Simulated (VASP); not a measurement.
# BP (Imm2) in VASP: a series of runs

The runs below take BP through single point, with PBE.

Program: VASP 6.6.1. These are calculated values, not measurements. Logs are shortened: lines on timing, memory, paths and dates and some standing lists are left out, and cuts for length are marked.

## Step 1: The cell of the first run

The structure is orthorhombic, space group Imm2 (No. 44). The conventional cell has a = 3.197 Å, b = 3.221 Å, c = 4.538 Å, α = 90.00°, β = 90.00°, γ = 90.00°. Within 2.6 Å of B (site symmetry mm2) lie 4 P at 1.96 to 1.97 Å. Within 2.6 Å of P (site symmetry mm2) lie 4 B at 1.96 to 1.97 Å.

## Step 2: Single point, PBE (strain +0.0075 x Voigt [0, 0, 0, 0, 1, 0])

Input file INCAR:

```
ALGO = Normal
EDIFF = 1E-6
ENCUT = 520
GGA = PE
ISIF = 2
ISMEAR = 0
LASPH = T
LCHARG = F
LREAL = F
LWAVE = F
NBANDS = 11
NELM = 60
PREC = Accurate
SIGMA = 0.05
```

Input file KPOINTS:

```
k-points
0
Gamma
  10 10 10
```

Input file POSCAR:

```
BP
1.0
    0.0085087500      2.2690000000      2.2690000000
    2.2775087500      0.0000000000      2.2775087500
    2.2690000000      2.2690000000      0.0085087500
B P
1 1
Direct
    0.0000000000      0.0000000000      0.0000000000
    0.7500000000      0.7500000000      0.7500000000
```

Potentials or basis: VASP PAW PBE potentials, release 64 (B, P).

Run with:

```sh
cat potpaw_PBE.64/B/POTCAR potpaw_PBE.64/P/POTCAR > POTCAR
mpirun -np 1 vasp_std > vasp.out
```

OUTCAR:

```text
EDIFF = 1E-6
   ENCUT = 520
   GGA = PE
   ISIF = 2
   ISMEAR = 0
   LASPH = T
   LREAL = F
   NELM = 60
   PREC = Accurate

 ion  position               nearest neighbor table
   1  0.000  0.000  0.000-   2 1.96   2 1.96   2 1.97   2 1.97
   2  0.750  0.750  0.750-   1 1.96   1 1.96   1 1.97   1 1.97

  LATTYP: Found a body centered orthorhombic cell.
 ALAT       =     3.1968173834
 B/A-ratio  =     1.0075282309
 C/A-ratio  =     1.4195368255

  Lattice vectors:

 A1 = (   0.0085087500,  -2.2690000000,   2.2690000000)
 A2 = (  -0.0085087500,  -2.2690000000,  -2.2690000000)
 A3 = (   2.2690000000,   2.2690000000,   0.0085087500)

Analysis of symmetry for initial positions (statically):
=====================================================================
 Subroutine PRICEL returns:
 Original cell was already a primitive cell.

 Routine SETGRP: Setting up the symmetry group for a
 body centered orthorhombic supercell.

 Subroutine GETGRP returns: Found  4 space group operations
 (whereof  4 operations were pure point group operations)
 out of a pool of  8 trial point group operations.

The static configuration has the point symmetry C_2v.

Analysis of symmetry for dynamics (positions and initial velocities):
=====================================================================
 Subroutine PRICEL returns:
 Original cell was already a primitive cell.

 Routine SETGRP: Setting up the symmetry group for a
 body centered orthorhombic supercell.

 Subroutine GETGRP returns: Found  4 space group operations
 (whereof  4 operations were pure point group operations)
 out of a pool of  8 trial point group operations.

The dynamic configuration has the point symmetry C_2v.

 Subroutine INISYM returns: Found  4 space group operations
 (whereof  4 operations are pure point group operations),
 and found     1 'primitive' translations

----------------------------------------------------------------------------------------

                                     Primitive cell

  volume of cell :      23.3629

  direct lattice vectors                    reciprocal lattice vectors
     0.008508750  2.269000000  2.269000000    -0.221190858  0.220361393  0.221190858
     2.277508750  0.000000000  2.277508750     0.219538125 -0.220361393  0.219538125
     2.269000000  2.269000000  0.008508750     0.221190858  0.220361393 -0.221190858

  length of vectors
     3.208861854  3.220883763  3.208861854     0.382635512  0.380727094  0.382635512

  position of ions in fractional coordinates (direct lattice)
     0.000000000  0.000000000  0.000000000
     0.750000000  0.750000000  0.750000000

  ion indices of the primitive-cell ions
   primitive index   ion index
                 1           1
                 2           2

----------------------------------------------------------------------------------------

 KPOINTS: k-points

Automatic generation of k-mesh.
 Grid dimensions read from file:
 generate k-points for:   10   10   10

 Generating k-lattice:

  Cartesian coordinates                     Fractional coordinates (reciprocal lattice)
    -0.022119086  0.022036139  0.022119086     0.100000000  0.000000000 -0.000000000
     0.021953812 -0.022036139  0.021953812    -0.000000000  0.100000000 -0.000000000
     0.022119086  0.022036139 -0.022119086    -0.000000000  0.000000000  0.100000000

  Length of vectors
     0.038263551  0.038072709  0.038263551

  Shift w.r.t. Gamma in fractional coordinates (k-lattice)
     0.000000000  0.000000000  0.000000000

 Subroutine IBZKPT returns following result:
 ===========================================

 Found    171 irreducible k-points:

 Following reciprocal coordinates:
            Coordinates               Weight
  0.000000  0.000000  0.000000      1.000000
  0.100000  0.000000 -0.000000      4.000000
  0.200000  0.000000 -0.000000      4.000000
  0.300000  0.000000 -0.000000      4.000000
  0.400000  0.000000 -0.000000      4.000000
  0.500000  0.000000 -0.000000      2.000000
[... 16 lines left out ...]
 -0.400000  0.200000  0.000000      8.000000
 -0.300000  0.200000  0.000000      8.000000
 [... further k-points ...]
   k-points           NKPTS =    171   k-points in BZ     NKDIM =    171   number of bands    NBANDS=     11
   number of dos      NEDOS =    301   number of ions     NIONS =      2
   total plane-waves  NPLWV =  13824
   dimension x,y,z NGX =    24 NGY =   24 NGZ =   24
   dimension x,y,z NGXF=    48 NGYF=   48 NGZF=   48
   ions per type =               1   1
   NGX,Y,Z   is equivalent  to a cutoff of  12.43, 12.39, 12.43 a.u.
   NGXF,Y,Z  is equivalent  to a cutoff of  24.87, 24.78, 24.87 a.u.
 SYSTEM =  unknown system
   PREC   = accura    normal or accurate (medium, high low for compatibility)
   ISTART =      0    job   : 0-new  1-cont  2-samecut
   ICHARG =      2    charge: 1-file 2-atom 10-const
   ISPIN  =      1    spin polarized calculation?
   LNONCOLLINEAR =      F non collinear calculations
   LSORBIT =      F    spin-orbit coupling
   LASPH  =      T    aspherical Exc in radial PAW
   ENCUT  =  520.0 eV  38.22 Ry    6.18 a.u.   5.97  5.99  5.97*2*pi/ulx,y,z
   NELM   =     60;   NELMIN=  2; NELMDL= -5     # of ELM steps
   EDIFF  = 0.1E-05   stopping-criterion for ELM
   LREAL  =      F    real-space projection
   EDIFFG = 0.1E-04   stopping-criterion for IOM
   NSW    =      0    number of steps for IOM
   IBRION =     -1    ionic relax: 0-MD 1-quasi-New 2-CG
   NFREE  =      0    steps in history (QN), initial steepest desc. (CG)
   ISIF   =      2    stress and relaxation
   ISYM   =      2    0-nonsym 1-usesym 2-fastsym
   POTIM  = 0.5000    time-step for ionic-motion
   TEBEG  =    0.0;   TEEND  =   0.0 temperature during run
   PSTRESS=    0.0 pullay stress
   NELECT =       8.0000    total number of electrons
   NUPDOWN=      -1.0000    fix difference up-down
   EMIN   =  10.00;   EMAX   =-10.00  energy-range for DOS
   EFERMI =   0.00;   METHOD = LEGACY
   ISMEAR =     0;   SIGMA  =   0.05  broadening in eV -4-tet -1-fermi 0-gaus
   EFERMI_NEDOS =   21; number of points for ismear=-14 and -15
   IALGO  =     38    algorithm
   IMIX   =      4    mixing-type and parameters
     AMIX     =   0.40;   BMIX     =  1.00
     AMIX_MAG =   1.60;   BMIX_MAG =  1.00
  volume/ion in A,a.u.               =      11.68        78.83
  Fermi-wavevector in a.u.,A,eV,Ry     =   1.145326  2.164352 17.847730  1.311771
  Thomas-Fermi vector in A             =   2.282015
   LORBIT       =      0    0 simple, 1 ext, 2 COOP (PROOUT), +10 PAW based schemes
   GGA     = PE    functional components
   LHFCALC =     F    Hartree Fock is set to
   AEXX    =    0.0000 exact exchange contribution
   IVDW    =     0    specifies the selected vdW correction
   LEPSILON=     F    determine dielectric tensor
   LRPA    =     F    only Hartree local field effects (RPA)
 non-spin polarized calculation
 Gauss-broadening in eV      SIGMA  =   0.05
  energy-cutoff  :      520.00
  volume of cell :       23.36
 maximum number of plane-waves:       638
   NGX = 11   NGY = 11   NGZ = 11

 number of electron       8.0000000 magnetization

 Free energy of the ion-electron system (eV)
  ---------------------------------------------------
  ext. energy  EPLUGINS =         0.00000000
  ---------------------------------------------------
  free energy    TOTEN  =       -12.92963651 eV

  energy without entropy =      -12.92963651  energy(sigma->0) =      -12.92963651

 E-fermi :   7.7184     XC(G=0): -10.9073

 val. band max:        7.4431549184   @ k =   0.0000   0.0000   0.0000
 cond. band min:       8.6686987317   @ k =   0.4000   0.0000   0.4000
 fundamental gap:      1.2255438133
 Fermi energy:         7.7184225892

 k-point     1 :       0.0000    0.0000    0.0000
  band No.  band energies     occupation
      1      -8.0276      2.00000
      2       7.4234      2.00000
      3       7.4324      2.00000
      4       7.4432      2.00000
      5      10.7574      0.00000
      6      10.8310      0.00000
      7      10.9107      0.00000
      8      14.8106      0.00000
      9      18.9468      0.00000
     10      19.5619      0.00000
     11      19.5627      0.00000

 k-point     2 :       0.1000    0.0000   -0.0000
  band No.  band energies     occupation
      1      -7.8463      2.00000
      2       6.1540      2.00000
      3       7.1230      2.00000
      4       7.1356      2.00000
      5      11.1744      0.00000
      6      11.2365      0.00000
      7      11.3145      0.00000
      8      15.3414      0.00000
      9      18.8545      0.00000
     10      18.8766      0.00000
     11      19.5245      0.00000

 k-point     3 :       0.2000    0.0000   -0.0000
  band No.  band energies     occupation
      1      -7.3092      2.00000
      2       3.8170      2.00000
      3       6.5583      2.00000
      4       6.5670      2.00000
      5      11.4368      0.00000
      6      11.9068      0.00000
      7      12.0016      0.00000
      8      16.5121      0.00000
      9      18.2276      0.00000
     10      18.2832      0.00000
     11      20.3711      0.00000

 k-point     4 :       0.3000    0.0000   -0.0000
  band No.  band energies     occupation
      1      -6.4458      2.00000
      2       1.4514      2.00000
      3       6.0679      2.00000
      4       6.0699      2.00000
      5      11.3297      0.00000
      6      12.2396      0.00000
      7      12.3258      0.00000
      8      17.4062      0.00000
      9      18.7944      0.00000
     10      18.8818      0.00000
     11      20.6265      0.00000

 k-point     5 :       0.4000    0.0000   -0.0000
  band No.  band energies     occupation
      1      -5.3681      2.00000
      2      -0.5809      2.00000
      3       5.7547      2.00000
      4       5.7584      2.00000
      5      11.2091      0.00000
      6      12.1657      0.00000
      7      12.2494      0.00000
      8      17.5767      0.00000
      9      20.4935      0.00000
     10      20.5954      0.00000
     11      21.5350      0.00000
[... 211 lines left out ...]
 k-point    21 :       0.4000    0.2000   -0.0000
  band No.  band energies     occupation
      1      -5.4870      2.00000
      2       1.0207      2.00000
      3       4.0211      2.00000
      4       4.5343      2.00000
      5      10.2032      0.00000
      6      13.4474      0.00000
      7      14.6574      0.00000
      8      14.9092      0.00000
      9      20.7459      0.00000
     10      22.1215      0.00000
     11      23.1361      0.00000

 k-point    22 :       0.5000    0.2000   -0.0000
  band No.  band energies     occupation
      1      -4.4447      2.00000
      2      -0.6547      2.00000
      3       3.3282      2.00000
      4       4.5935      2.00000
      5      10.4004      0.00000
      6      14.4129      0.00000
      7      14.5241      0.00000
      8      15.4407      0.00000
      9      20.2495      0.00000
     10      22.1758      0.00000
     11      24.1115      0.00000

 k-point    23 :      -0.4000    0.2000    0.0000
  band No.  band energies     occupation
      1      -4.2165      2.00000
      2      -0.9583      2.00000
      3       2.8762      2.00000
      4       4.9341      2.00000
      5      10.7507      0.00000
      6      14.0588      0.00000
      7      14.3700      0.00000
      8      17.5750      0.00000
      9      18.9599      0.00000
     10      19.8768      0.00000
     11      24.1454      0.00000

 k-point    24 :      -0.3000    0.2000    0.0000
  band No.  band energies     occupation
      1      -5.1585      2.00000
      2       0.4661      2.00000
      3       2.7517      2.00000
      4       5.5065      2.00000
      5      11.3193      0.00000
      6      13.5598      0.00000
      7      14.3112      0.00000
      8      16.8064      0.00000
      9      17.8338      0.00000
     10      20.0930      0.00000
     11      24.3797      0.00000

 [... further k-points ...]

------------------------ aborting loop because EDIFF is reached ----------------------------------------

  FORCE on cell =-STRESS in cart. coord.  units (eV):
  Direction    XX          YY          ZZ          XY          YZ          ZX
  --------------------------------------------------------------------------------------
  -------------------------------------------------------------------------------------
  Total        0.1319812      0.1305180      0.1319812      0.0000000      0.0000000     -0.2260515
  in kB        9.0509752      8.9506294      9.0509752      0.0000000      0.0000000    -15.5021006
  external PRESSURE =       9.0175266 kB  Pullay stress =       0.0000000 kB

 VOLUME and BASIS-vectors are now :
 -----------------------------------------------------------------------------
  energy-cutoff  :      520.00
  volume of cell :       23.36
      direct lattice vectors                 reciprocal lattice vectors
     0.008508750  2.269000000  2.269000000    -0.221190858  0.220361393  0.221190858
     2.277508750  0.000000000  2.277508750     0.219538125 -0.220361393  0.219538125
     2.269000000  2.269000000  0.008508750     0.221190858  0.220361393 -0.221190858

 POSITION                                       TOTAL-FORCE (eV/Angst)
 -----------------------------------------------------------------------------------
      0.00000      0.00000      0.00000        -0.000000     -0.054720     -0.000000
      3.41626      3.40350      3.41626         0.000000      0.054720      0.000000
 -----------------------------------------------------------------------------------
    total drift:                               -0.000000     -0.000004     -0.000000

  FREE ENERGIE OF THE ION-ELECTRON SYSTEM (eV)
  ---------------------------------------------------
  free  energy   TOTEN  =       -12.9296365142 eV

  energy  without entropy=      -12.9296365142  energy(sigma->0) =      -12.92963651
```

It took 76 s on 1 thread of AMD EPYC 7R13, shared host; peak memory 0.13 GiB.

What came out:

| Quantity | Value |
| --- | --- |
| Free energy | -12.9296 eV |
| Pressure | 0.9 GPa |
| Largest force | 0.055 eV/Å |
| Band gap on the k mesh | 1.23 eV, indirect (least direct gap 3.31 eV) |

Forces in eV/Å, atoms in the order of the input:
```
B    0.000 -0.055  0.000
P    0.000  0.055  0.000
```

Levels at points of the mesh, in eV from the valence-band top:
| k point | band 2 | band 3 | band 4 | band 5 | band 6 | band 7 |
| --- | --- | --- | --- | --- | --- | --- |
| (0.00, 0.00, 0.00) | -0.02 | -0.01 | 0.00 | 3.31 | 3.39 | 3.47 |
| (0.50, 0.00, 0.00) | -9.05 | -1.80 | -1.79 | 3.72 | 4.64 | 4.73 |
| (0.00, 0.50, 0.00) | -9.04 | -1.75 | -1.74 | 3.82 | 4.68 | 4.76 |
| (0.50, 0.50, 0.00) | -8.59 | -4.12 | -4.12 | 1.32 | 1.65 | 12.11 |
| (0.50, 0.00, 0.50) | -8.59 | -4.18 | -4.07 | 1.31 | 1.66 | 12.09 |

Caveat: the cell differs from its parent crystal (strain +0.0075 x Voigt [0, 0, 0, 0, 1, 0]).

## Step 3: Single point, PBE (strain +0.0025 x Voigt [0, 0, 0, 0, 1, 0])

Input file INCAR:

```
SYSTEM = BP
  ALGO = Normal
  EDIFF = 1E-6
  ENCUT = 520
  GGA = PE
  ISIF = 2
  ISMEAR = 0
  LASPH = .TRUE.
  LCHARG = .FALSE.
  LREAL = .FALSE.
  LWAVE = .FALSE.
  NBANDS = 11
  NELM = 80
  PREC = Accurate
  SIGMA = 0.05
```

Input file KPOINTS:

```
k-points
0
G
  10 10 10
  0 0 0
```

Input file POSCAR:

```
BP
1.0
    0.0028362500      2.2690000000      2.2690000000
    2.2718362500      0.0000000000      2.2718362500
    2.2690000000      2.2690000000      0.0028362500
B P
1 1
Direct
    0.0000000000      0.0000000000      0.0000000000
    0.7500000000      0.7500000000      0.7500000000
```

Potentials or basis: VASP PAW PBE potentials, release 64 (B, P).

Run with:

```sh
cat potpaw_PBE.64/B/POTCAR potpaw_PBE.64/P/POTCAR > POTCAR
mpirun -np 1 vasp_std > vasp.out
```

It took 74 s on 1 thread of AMD EPYC 7R13, shared host; peak memory 0.13 GiB.

It converged, with:

```
Free energy            : -12.9304 eV
Pressure               : 0.9 GPa
Largest force          : 0.018 eV/Å
Band gap on the k mesh : 1.24 eV, indirect (least direct gap 3.37 eV)
```

Forces on the atoms (eV/Å):
```
B    0.000 -0.018  0.000
P    0.000  0.018  0.000
```

Stress tensor (GPa, compression positive):
```
 0.89  0.00 -0.52
 0.00  0.89  0.00
-0.52  0.00  0.89
```

Levels at points of the mesh, in eV from the valence-band top:
| k point | band 2 | band 3 | band 4 | band 5 | band 6 | band 7 |
| --- | --- | --- | --- | --- | --- | --- |
| (0.00, 0.00, 0.00) | -0.01 | 0.00 | 0.00 | 3.37 | 3.40 | 3.42 |
| (0.50, 0.00, 0.00) | -9.04 | -1.77 | -1.77 | 3.76 | 4.69 | 4.72 |
| (0.00, 0.50, 0.00) | -9.04 | -1.75 | -1.75 | 3.79 | 4.70 | 4.73 |
| (0.50, 0.50, 0.00) | -8.59 | -4.12 | -4.12 | 1.33 | 1.66 | 12.12 |
| (0.50, 0.00, 0.50) | -8.59 | -4.14 | -4.10 | 1.33 | 1.66 | 12.11 |

Caveat: the cell differs from its parent crystal (strain +0.0025 x Voigt [0, 0, 0, 0, 1, 0]). A k mesh can miss the band edges.
